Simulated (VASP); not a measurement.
The system is CaAlBrCl3.

```
Ca Al Br Cl
1.0
     5.57932    0.00000    0.00000
     0.00000    5.57932    0.00000
     0.00000    0.00000    5.38490
Ca Al Br Cl
1 1 1 3
Direct
  0.00000 0.00000 0.50000
  0.00000 0.00000 0.00000
  0.50000 0.50000 0.00000
  0.00000 0.50000 0.50000
  0.50000 0.00000 0.50000
  0.50000 0.50000 0.50000
```

The cell was generated, and may not be a known phase.

| Item | Value |
| --- | --- |
| Program | VASP 6.6.1 |
| Task | relaxation of cell and atoms |
| Functional | PBE |
| Potentials or basis | VASP PAW PBE potentials, release 64 (Ca_sv, Al, Br, Cl) |
| Cutoff | 500 eV |
| k mesh | 3 × 3 × 3 |
| Occupations | gaussian, width 0.2 eV |
| Spin | no spin polarisation |

At the start: pressure 4.5 GPa; volume 27.94 Å³/atom.

Task: Where does the relaxation end?

Result: Over 8 steps the energy falls by 319.0 meV/atom and the volume is 38.52 Å³/atom (+37.9 %); space group P4/mmm (No. 123, to 0.1 Å) before and after.

The path:
| step | energy change (eV) | largest force (eV/Å) | pressure (GPa) | volume (Å³) |
| --- | --- | --- | --- | --- |
| 1 | 0.0000 | 0.0000 | 4.52 | 167.63 |
| 2 | -1.1092 | 0.0000 | 0.65 | 186.49 |
| 3 | -1.2670 | 0.0000 | 0.01 | 193.04 |
| 4 | -1.5468 | 0.0000 | -0.77 | 205.96 |
| 5 | -1.8663 | 0.0000 | -0.95 | 230.96 |
| 6 | -1.8846 | 0.0000 | -0.88 | 238.13 |
| 7 | -1.9060 | 0.0000 | 0.33 | 227.63 |
| 8 | -1.9143 | 0.0000 | -0.11 | 231.14 |

Final structure:
```xyz
6
Lattice="5.3482 0.0000 0.0000 0.0000 5.3482 0.0000 0.0000 0.0000 8.0809" Properties=species:S:1:pos:R:3 pbc="T T T"
Ca    0.0000    0.0000    4.0404
Al    0.0000    0.0000    0.0000
Br    2.6741    2.6741    0.0000
Cl    0.0000    2.6741    4.0404
Cl    2.6741    0.0000    4.0404
Cl    2.6741    2.6741    4.0404
```

Caveat: the k points lie up to 0.39 Å⁻¹ apart in the final cell, too coarse for converged energies and pressures of a metal; the volume moved by over 15 % at a fixed basis, so the end points are rough; an odd number of electrons without spin polarisation forces a metal; a magnetic or distorted state may lie lower.

The PBE cell relaxation behind this (6 atoms in its input) took 2.6 min of wall time on one MPI rank of Intel Xeon 8481C. Command: `mpirun -np 1 vasp_std > vasp.out`. The host was shared, so the time is rough.
